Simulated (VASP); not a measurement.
# S (P6/mmm) in VASP: notebook

The runs below take S through single point, with PBE.

Program: VASP 6.6.1. These are calculated values, not measurements. Logs are shortened: lines on timing, memory, paths and dates and some standing lists are left out, and cuts for length are marked.

## Step 1: The cell of the first run

The structure is hexagonal, space group P6/mmm (No. 191). The conventional cell has a = 2.909 Å, b = 2.909 Å, c = 2.176 Å, α = 90.00°, β = 90.00°, γ = 120.00°. Within 3.0 Å of S (site symmetry 6/mmm) lie 8 S at 2.18 to 2.91 Å.

This isn't the form of S at room conditions, which is orthorhombic, of S8 rings.

## Step 2: Single point, PBE (15.95 Å³/atom)

POSCAR reads:

```
S
1.0
    2.9086453096      0.0000000000      0.0000000000
   -1.4543226548      2.5189607288      0.0000000000
    0.0000000000      0.0000000000      2.1763247186
S
1
Direct
    0.0000000000      0.0000000000      0.0000000000
```

INCAR.step1 reads:

```
SYSTEM = S
  ALGO = Normal
  EDIFF = 1E-6
  ENCUT = 400
  GGA = PE
  GGA_COMPAT = .False.
  ISIF = 2
  ISMEAR = -1
  LASPH = .True.
  LCHARG = .True.
  LORBIT = 11
  LREAL = .False.
  LWAVE = .False.
  NBANDS = 9
  NEDOS = 2001
  NELM = 120
  PREC = Accurate
  SIGMA = 0.08
```

KPOINTS.step1 reads:

```
k-points
0
Gamma
  16 16 14
  0 0 0
```

INCAR.step2 reads:

```
SYSTEM = S
  ALGO = Normal
  EDIFF = 1E-6
  ENCUT = 400
  GGA = PE
  GGA_COMPAT = .False.
  ICHARG = 11
  ISIF = 2
  ISMEAR = -5
  LASPH = .True.
  LCHARG = .False.
  LORBIT = 11
  LREAL = .False.
  LWAVE = .False.
  NEDOS = 2001
  NELM = 120
  PREC = Accurate
  SIGMA = 0.08
```

KPOINTS.step2 reads:

```
k-points
0
Gamma
  24 24 21
  0 0 0
```

Potentials or basis: VASP PAW PBE potentials, release 64 (S).

On the command line:

```
$ cat potpaw_PBE.64/S/POTCAR > POTCAR
$ cp INCAR.step1 INCAR
$ cp KPOINTS.step1 KPOINTS
$ mpirun -np 1 vasp_std > vasp.out
$ cp INCAR.step2 INCAR
$ cp KPOINTS.step2 KPOINTS
$ mpirun -np 1 vasp_std > vasp.out
```

OUTCAR:

```text
SYSTEM = S
   EDIFF = 1E-6
   ENCUT = 400
   GGA = PE
   ICHARG = 11
   ISIF = 2
   ISMEAR = -5
   LASPH = .True.
   LORBIT = 11
   LREAL = .False.
   NELM = 120
   PREC = Accurate

 ion  position               nearest neighbor table
   1  0.000  0.000  0.000-

  LATTYP: Found a hexagonal cell.
 ALAT       =     2.9086453096
 C/A-ratio  =     0.7482262314

  Lattice vectors:

 A1 = (   2.9086453096,   0.0000000000,   0.0000000000)
 A2 = (  -1.4543226548,   2.5189607288,   0.0000000000)
 A3 = (   0.0000000000,   0.0000000000,   2.1763247186)

Analysis of symmetry for initial positions (statically):
=====================================================================
 Subroutine PRICEL returns:
 Original cell was already a primitive cell.

 Routine SETGRP: Setting up the symmetry group for a
 hexagonal supercell.

 Subroutine GETGRP returns: Found 24 space group operations
 (whereof 24 operations were pure point group operations)
 out of a pool of 24 trial point group operations.

The static configuration has the point symmetry D_6h.

Analysis of symmetry for dynamics (positions and initial velocities):
=====================================================================
 Subroutine PRICEL returns:
 Original cell was already a primitive cell.

 Routine SETGRP: Setting up the symmetry group for a
 hexagonal supercell.

 Subroutine GETGRP returns: Found 24 space group operations
 (whereof 24 operations were pure point group operations)
 out of a pool of 24 trial point group operations.

The dynamic configuration has the point symmetry D_6h.

 Subroutine INISYM returns: Found 24 space group operations
 (whereof 24 operations are pure point group operations),
 and found     1 'primitive' translations

----------------------------------------------------------------------------------------

                                     Primitive cell

  volume of cell :      15.9454

  direct lattice vectors                    reciprocal lattice vectors
     2.908645310  0.000000000  0.000000000     0.343802662  0.198494559  0.000000000
    -1.454322655  2.518960729  0.000000000     0.000000000  0.396989119  0.000000000
     0.000000000  0.000000000  2.176324719     0.000000000  0.000000000  0.459490255

  length of vectors
     2.908645310  2.908645310  2.176324719     0.396989119  0.396989119  0.459490255

  position of ions in fractional coordinates (direct lattice)
     0.000000000  0.000000000  0.000000000

  ion indices of the primitive-cell ions
   primitive index   ion index
                 1           1

----------------------------------------------------------------------------------------

 KPOINTS: k-points

Automatic generation of k-mesh.
 Grid dimensions read from file:
 generate k-points for:   24   24   21

 Generating k-lattice:

  Cartesian coordinates                     Fractional coordinates (reciprocal lattice)
     0.014325111  0.008270607  0.000000000     0.041666667 -0.000000000  0.000000000
     0.000000000  0.016541213  0.000000000     0.000000000  0.041666667  0.000000000
     0.000000000  0.000000000  0.021880488     0.000000000  0.000000000  0.047619048

  Length of vectors
     0.016541213  0.016541213  0.021880488

  Shift w.r.t. Gamma in fractional coordinates (k-lattice)
     0.000000000  0.000000000  0.000000000

 TETIRR: Found  11988 inequivalent tetrahedra from    72576

 Subroutine IBZKPT returns following result:
 ===========================================

 Found    671 irreducible k-points:

 Following reciprocal coordinates:
            Coordinates               Weight
  0.000000  0.000000  0.000000      1.000000
  0.041667  0.000000  0.000000      6.000000
  0.083333  0.000000  0.000000      6.000000
  0.125000 -0.000000  0.000000      6.000000
  0.166667 -0.000000  0.000000      6.000000
  0.208333 -0.000000  0.000000      6.000000
[... 16 lines left out ...]
  0.416667  0.041667  0.000000     12.000000
  0.458333  0.041667  0.000000     12.000000
 [... further k-points ...]
   k-points           NKPTS =    671   k-points in BZ     NKDIM =    671   number of bands    NBANDS=      7
   number of dos      NEDOS =   2001   number of ions     NIONS =      1
   total plane-waves  NPLWV =   5600
   dimension x,y,z NGX =    20 NGY =   20 NGZ =   14
   dimension x,y,z NGXF=    40 NGYF=   40 NGZF=   28
   ions per type =               1
   NGX,Y,Z   is equivalent  to a cutoff of  11.43, 11.43, 10.69 a.u.
   NGXF,Y,Z  is equivalent  to a cutoff of  22.86, 22.86, 21.39 a.u.
 SYSTEM =  S
   PREC   = accura    normal or accurate (medium, high low for compatibility)
   ISTART =      0    job   : 0-new  1-cont  2-samecut
   ICHARG =     11    charge: 1-file 2-atom 10-const
   ISPIN  =      1    spin polarized calculation?
   LNONCOLLINEAR =      F non collinear calculations
   LSORBIT =      F    spin-orbit coupling
   LASPH  =      T    aspherical Exc in radial PAW
   ENCUT  =  400.0 eV  29.40 Ry    5.42 a.u.   4.74  4.74  3.55*2*pi/ulx,y,z
   NELM   =    120;   NELMIN=  2; NELMDL=  0     # of ELM steps
   EDIFF  = 0.1E-05   stopping-criterion for ELM
   LREAL  =      F    real-space projection
   EDIFFG = 0.1E-04   stopping-criterion for IOM
   NSW    =      0    number of steps for IOM
   IBRION =     -1    ionic relax: 0-MD 1-quasi-New 2-CG
   NFREE  =      0    steps in history (QN), initial steepest desc. (CG)
   ISIF   =      2    stress and relaxation
   ISYM   =      2    0-nonsym 1-usesym 2-fastsym
   POTIM  = 0.5000    time-step for ionic-motion
   TEBEG  =    0.0;   TEEND  =   0.0 temperature during run
   PSTRESS=    0.0 pullay stress
   NELECT =       6.0000    total number of electrons
   NUPDOWN=      -1.0000    fix difference up-down
   EMIN   =  10.00;   EMAX   =-10.00  energy-range for DOS
   EFERMI =   0.00;   METHOD = LEGACY
   ISMEAR =    -5;   SIGMA  =   0.08  broadening in eV -4-tet -1-fermi 0-gaus
   EFERMI_NEDOS =   21; number of points for ismear=-14 and -15
   IALGO  =     38    algorithm
   IMIX   =      4    mixing-type and parameters
     AMIX     =   0.40;   BMIX     =  1.00
     AMIX_MAG =   1.60;   BMIX_MAG =  1.00
  volume/ion in A,a.u.               =      15.95       107.60
  Fermi-wavevector in a.u.,A,eV,Ry     =   1.181898  2.233463 19.005742  1.396883
  Thomas-Fermi vector in A             =   2.318163
   LORBIT       =     11    0 simple, 1 ext, 2 COOP (PROOUT), +10 PAW based schemes
   GGA     = PE    functional components
   LHFCALC =     F    Hartree Fock is set to
   AEXX    =    0.0000 exact exchange contribution
   IVDW    =     0    specifies the selected vdW correction
   LEPSILON=     F    determine dielectric tensor
   LRPA    =     F    only Hartree local field effects (RPA)
 non-spin polarized calculation
 Fermi weights with tetrahedron method with Bloechl corrections
  energy-cutoff  :      400.00
  volume of cell :       15.95
 maximum number of plane-waves:       307
 NGX is ok and might be reduce to    20

 number of electron       5.9999999 magnetization

 Free energy of the ion-electron system (eV)
  ---------------------------------------------------
  ext. energy  EPLUGINS =         0.00000000
  ---------------------------------------------------
  free energy    TOTEN  =        -3.28506272 eV

  energy without entropy =       -3.28506272  energy(sigma->0) =       -3.28506272

 E-fermi :   7.3497     XC(G=0): -10.9372

 val. band max:        7.4984836322   @ k =   0.0417   0.0417   0.1905
 cond. band min:       7.3109846068   @ k =   0.2083   0.1250   0.2857
 fundamental gap:     -0.1874990254
 Fermi energy:         7.3497367715

 k-point     1 :       0.0000    0.0000    0.0000
  band No.  band energies     occupation
      1     -10.0609      2.00000
      2       7.4595      0.26910
      3       7.4595      0.00000
      4      13.6656      0.00000
      5      15.2664      0.00000
      6      17.7748      0.00000
      7      17.7748      0.00000

 k-point     2 :       0.0417    0.0000    0.0000
  band No.  band energies     occupation
      1     -10.0326      2.00000
      2       7.2393      2.00022
      3       7.4154     -0.07560
      4      13.8570      0.00000
      5      15.2817      0.00000
      6      17.6178      0.00000
      7      17.8881      0.00000

 k-point     3 :       0.0833    0.0000    0.0000
  band No.  band energies     occupation
      1      -9.9480      2.00000
      2       6.6573      2.00000
      3       7.2901      1.96028
      4      14.3198      0.00000
      5      15.3271      0.00000
      6      17.2668      0.00000
      7      18.2207      0.00000

 k-point     4 :       0.1250   -0.0000    0.0000
  band No.  band energies     occupation
      1      -9.8091      2.00000
      2       5.8595      2.00000
      3       7.1014      2.00000
      4      14.7572      0.00000
      5      15.4006      0.00000
      6      17.0295      0.00000
      7      18.7532      0.00000

 k-point     5 :       0.1667   -0.0000    0.0000
  band No.  band energies     occupation
      1      -9.6190      2.00000
      2       4.9585      2.00000
      3       6.8725      2.00000
      4      14.7868      0.00000
      5      15.4989      0.00000
      6      17.2845      0.00000
      7      19.4610      0.00000
[... 161 lines left out ...]
 k-point    22 :       0.3750    0.0417    0.0000
  band No.  band energies     occupation
      1      -8.0461      2.00000
      2       0.4780      2.00000
      3       5.5644      2.00000
      4      13.0169      0.00000
      5      16.1951      0.00000
      6      21.1976      0.00000
      7      24.8748      0.00000

 k-point    23 :       0.4167    0.0417    0.0000
  band No.  band energies     occupation
      1      -7.8275      2.00000
      2       0.0375      2.00000
      3       5.4623      2.00000
      4      12.8492      0.00000
      5      16.2733      0.00000
      6      21.5962      0.00000
      7      25.7175      0.00000

 k-point    24 :       0.4583    0.0417    0.0000
  band No.  band energies     occupation
      1      -7.7062      2.00000
      2      -0.1957      2.00000
      3       5.4106      2.00000
      4      12.7649      0.00000
      5      16.3146      0.00000
      6      21.7969      0.00000
      7      26.2374      0.00000

 [... further k-points ...]
[... 5 lines left out ...]
  --------------------------------------------------------------------------------------
  -------------------------------------------------------------------------------------
  Total        1.0073950      1.0073950      0.9565334      0.0000000     -0.0000000      0.0000000
  in kB      101.2219038    101.2219038     96.1113934      0.0000000     -0.0000000      0.0000000
  external PRESSURE =      99.5184003 kB  Pullay stress =       0.0000000 kB

 VOLUME and BASIS-vectors are now :
 -----------------------------------------------------------------------------
  energy-cutoff  :      400.00
  volume of cell :       15.95
      direct lattice vectors                 reciprocal lattice vectors
     2.908645310  0.000000000  0.000000000     0.343802662  0.198494559  0.000000000
    -1.454322655  2.518960729  0.000000000     0.000000000  0.396989119  0.000000000
     0.000000000  0.000000000  2.176324719     0.000000000  0.000000000  0.459490255

 POSITION                                       TOTAL-FORCE (eV/Angst)
 -----------------------------------------------------------------------------------
      0.00000      0.00000      0.00000         0.000000      0.000000      0.000000
 -----------------------------------------------------------------------------------
    total drift:                               -0.000000      0.000000      0.000000

  FREE ENERGIE OF THE ION-ELECTRON SYSTEM (eV)
  ---------------------------------------------------
  free  energy   TOTEN  =        -3.2850627202 eV

  energy  without entropy=       -3.2850627202  energy(sigma->0) =       -3.28506272

 total charge

# of ion       s       p       d       tot
------------------------------------------
    1        1.417   2.144   0.000   3.561
```

Run time: 49 s. Hardware: 1 thread of Intel Xeon 8481C, shared host; peak memory 0.16 GiB.

Results:

```
Valence electrons inside the program's atomic spheres : S 3.56
```

## Step 3: Single point, PBE (13.71 Å³/atom)

This run uses another cell than the first one, of 13.71 Å³/atom.

POSCAR reads:

```
S
1.0
    2.6804068688      0.0000000000      0.0000000000
   -1.3402034344      2.3213004408      0.0000000000
    0.0000000000      0.0000000000      2.2039525080
S
1
Direct
    0.0000000000      0.0000000000      0.0000000000
```

INCAR.step1 reads:

```
SYSTEM = S
ALGO = Normal ; EDIFF = 1E-6
ENCUT = 400 ; GGA = PE
GGA_COMPAT = .False. ; ISIF = 2
ISMEAR = -1 ; LASPH = .True.
LCHARG = .True. ; LORBIT = 11
LREAL = .False. ; LWAVE = .False.
NBANDS = 9 ; NEDOS = 2001
NELM = 120 ; PREC = Accurate
SIGMA = 0.08
```

KPOINTS.step1 is that of step 2.

INCAR.step2 reads:

```
SYSTEM = S
ALGO = Normal ; EDIFF = 1E-6
ENCUT = 400 ; GGA = PE
GGA_COMPAT = .False. ; ICHARG = 11
ISIF = 2 ; ISMEAR = -5
LASPH = .True. ; LCHARG = .False.
LORBIT = 10 ; LREAL = .False.
LWAVE = .False. ; NBANDS = 9
NEDOS = 1001 ; NELM = 120
PREC = Accurate ; SIGMA = 0.08
```

KPOINTS.step2 is that of step 2.

Potentials or basis: VASP PAW PBE potentials, release 64 (S).

On the command line:

```
$ cat potpaw_PBE.64/S/POTCAR > POTCAR
$ cp INCAR.step1 INCAR
$ cp KPOINTS.step1 KPOINTS
$ mpirun -np 1 vasp_std > vasp.out
$ cp INCAR.step2 INCAR
$ cp KPOINTS.step2 KPOINTS
$ mpirun -np 1 vasp_std > vasp.out
```

OUTCAR:

```text
SYSTEM = S
   EDIFF = 1E-6
   ENCUT = 400
   GGA = PE
   ICHARG = 11
   ISIF = 2
   ISMEAR = -5
   LASPH = .True.
   LORBIT = 10
   LREAL = .False.
   NELM = 120
   PREC = Accurate

 ion  position               nearest neighbor table
   1  0.000  0.000  0.000-

  LATTYP: Found a hexagonal cell.
 ALAT       =     2.6804068688
 C/A-ratio  =     0.8222455082

  Lattice vectors:

 A1 = (   2.6804068688,   0.0000000000,   0.0000000000)
 A2 = (  -1.3402034344,   2.3213004408,   0.0000000000)
 A3 = (   0.0000000000,   0.0000000000,   2.2039525080)

Analysis of symmetry for initial positions (statically):
=====================================================================
 Subroutine PRICEL returns:
 Original cell was already a primitive cell.

 Routine SETGRP: Setting up the symmetry group for a
 hexagonal supercell.

 Subroutine GETGRP returns: Found 24 space group operations
 (whereof 24 operations were pure point group operations)
 out of a pool of 24 trial point group operations.

[... 161 lines left out ...]

 E-fermi :   9.9870     XC(G=0): -11.7255

 val. band max:       10.1555018500   @ k =   0.2500   0.0417   0.1905
 cond. band min:       9.9644903962   @ k =   0.2500   0.0833   0.2381
 fundamental gap:     -0.1910114538
 Fermi energy:         9.9869664808

 k-point     1 :       0.0000    0.0000    0.0000
  band No.  band energies     occupation
      1      -9.0175      2.00000
      2      11.4100      0.00000
      3      11.4100      0.00000
      4      16.0818      0.00000
      5      16.8828      0.00000
      6      20.8377      0.00000
      7      20.8377      0.00000
      8      25.1798      0.00000
      9      28.0262      0.00000
[... 265 lines left out ...]
 k-point    24 :       0.4583    0.0417    0.0000
  band No.  band energies     occupation
      1      -5.3031      2.00000
      2       0.7682      2.00000
      3       8.3894      2.00000
      4      15.2472      0.00000
      5      17.9656      0.00000
      6      24.5139      0.00000
      7      28.7829      0.00000
      8      31.1972      0.00000
      9      32.5255      0.00000

 [... further k-points ...]
[... 5 lines left out ...]
  --------------------------------------------------------------------------------------
  -------------------------------------------------------------------------------------
  Total        2.3533260      2.3533260      2.2360692      0.0000000      0.0000000      0.0000000
  in kB      274.9529406    274.9529406    261.2531392      0.0000000      0.0000000      0.0000000
  external PRESSURE =     270.3863401 kB  Pullay stress =       0.0000000 kB

 VOLUME and BASIS-vectors are now :
 -----------------------------------------------------------------------------
  energy-cutoff  :      400.00
  volume of cell :       13.71
      direct lattice vectors                 reciprocal lattice vectors
     2.680406869  0.000000000  0.000000000     0.373077689  0.215396504  0.000000000
    -1.340203434  2.321300441  0.000000000     0.000000000  0.430793008  0.000000000
     0.000000000  0.000000000  2.203952508     0.000000000  0.000000000  0.453730285

 POSITION                                       TOTAL-FORCE (eV/Angst)
 -----------------------------------------------------------------------------------
      0.00000      0.00000      0.00000         0.000000      0.000000      0.000000
 -----------------------------------------------------------------------------------
    total drift:                               -0.000000     -0.000000      0.000000

  FREE ENERGIE OF THE ION-ELECTRON SYSTEM (eV)
  ---------------------------------------------------
  free  energy   TOTEN  =        -3.0479229485 eV

  energy  without entropy=       -3.0479229485  energy(sigma->0) =       -3.04792295

 total charge

# of ion       s       p       d       tot
------------------------------------------
    1        1.431   2.145   0.000   3.577
```

OUTCAR.step1:

```text
SYSTEM = S
   EDIFF = 1E-6
   ENCUT = 400
   GGA = PE
   ISIF = 2
[... 510 lines left out ...]
      0.00000      0.00000      0.00000         0.000000      0.000000      0.000000
 -----------------------------------------------------------------------------------
    total drift:                                0.000000      0.000000      0.000000

  FREE ENERGIE OF THE ION-ELECTRON SYSTEM (eV)
  ---------------------------------------------------
  free  energy   TOTEN  =        -3.0576750890 eV

  energy  without entropy=       -3.0475044599  energy(sigma->0) =       -3.05258977

 total charge

# of ion       s       p       d       tot
------------------------------------------
    1        1.431   2.145   0.000   3.576
```

Run time: 45 s. Hardware: 1 thread of Intel Xeon 8481C, shared host; peak memory 0.17 GiB.

Results:

```yaml
Valence_electrons_inside_the_program's_atomic_spheres: S 3.58
```
